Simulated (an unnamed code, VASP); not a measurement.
Given: the input of a run of VASP 6.6.1 on CdO.

The input INCAR:

```
SYSTEM = CdO
AGGAC = 1.0
AGGAX = 1.0
ALDAC = 0.0
ALDAX = 1.0
ALGO = Normal
EDIFF = 1E-6
ENCUT = 600
GGA = B5
GGA_COMPAT = .FALSE.
ISIF = 2
ISMEAR = -1
LASPH = .TRUE.
LCHARG = .TRUE.
LELF = .TRUE.
LREAL = .FALSE.
LVHAR = .TRUE.
LWAVE = .FALSE.
NBANDS = 16
NELM = 120
PREC = Accurate
SIGMA = 0.05
```

File KPOINTS:

```
k-points
0
G
  10 10 10
  0 0 0
```

File POSCAR:

```
CdO
1.0
    0.0000000000      2.3650600561      2.3650600561
    2.3650600561      0.0000000000      2.3650600561
    2.3650600561      2.3650600561      0.0000000000
Cd O
1 1
Direct
    0.0000000000      0.0000000000      0.0000000000
    0.5000000000      0.5000000000      0.5000000000
```

Potentials or basis: VASP PAW PBE potentials, release 64 (Cd, O).

Command:

```console
$ cat potpaw_PBE.64/Cd/POTCAR potpaw_PBE.64/O/POTCAR > POTCAR
$ mpirun -np 1 vasp_std > vasp.out
```

Problem. Set up the same calculation for the unnamed code. Potentials there: unnamed-code PAW.

Solution. As run (the cutoff follows the program's own potentials):

input.yaml

```yaml
crystal:
  lattice:
    - [0.0, 2.3650600561, 2.3650600561]
    - [2.3650600561, 0.0, 2.3650600561]
    - [2.3650600561, 2.3650600561, 0.0]
  atoms:
    - { symbol: Cd, position: [0.0, 0.0, 0.0] }
    - { symbol: O, position: [0.5, 0.5, 0.5] }
hamiltonian:
  xc: blyp
  pseudopotentials: { kind: paw }
kpoints:
  mp_grid: { grid: [10, 10, 10] }
scf:
  occupations: { method: fermi_dirac, width: 0.05 }
output:
  forces: true
  stress: true
  eigenvalues: true
```

Potentials or basis: unnamed-code PAW.

Command:

```sh
$ dft run input.yaml --threads 2 --pin off --max-ram 5120MiB --backend cpu --events-out ev --progress --plain --runs-dir out
```

Both were run:

|  | VASP | unnamed code | unnamed code less VASP |
| --- | --- | --- | --- |
| gap on the k mesh at the Fermi level (eV) | none | none | - |
| pressure (GPa) | 10.0 | 8.6 | -1.37 |

VASP's potentials were made for PBE, not for BLYP. A gap of «none» marks a metal or a gap that the smearing closes. VASP's potentials hold 18 valence electrons a cell and the unnamed code's 26, so a difference there can come from the potentials and not from the codes.

Run times:

|  | VASP | unnamed code |
| --- | --- | --- |
| wall time | not given | 0.75 s |
| run on | 1 core | 2 threads |
| processor | AMD EPYC 7R43 (Zen 3) | Arm Neoverse V2 |
| launch command | `mpirun -np 1 vasp_std > vasp.out` | `dft run input.yaml --threads 2 --pin off --max-ram 5120MiB --backend cpu --events-out ev --progress --plain --runs-dir out` |

Each time is that of a single run on a host shared with other jobs, which can slow it. A run may also have computed things that aren't shown. The unnamed code was a development build. These times show the scale of the cost.
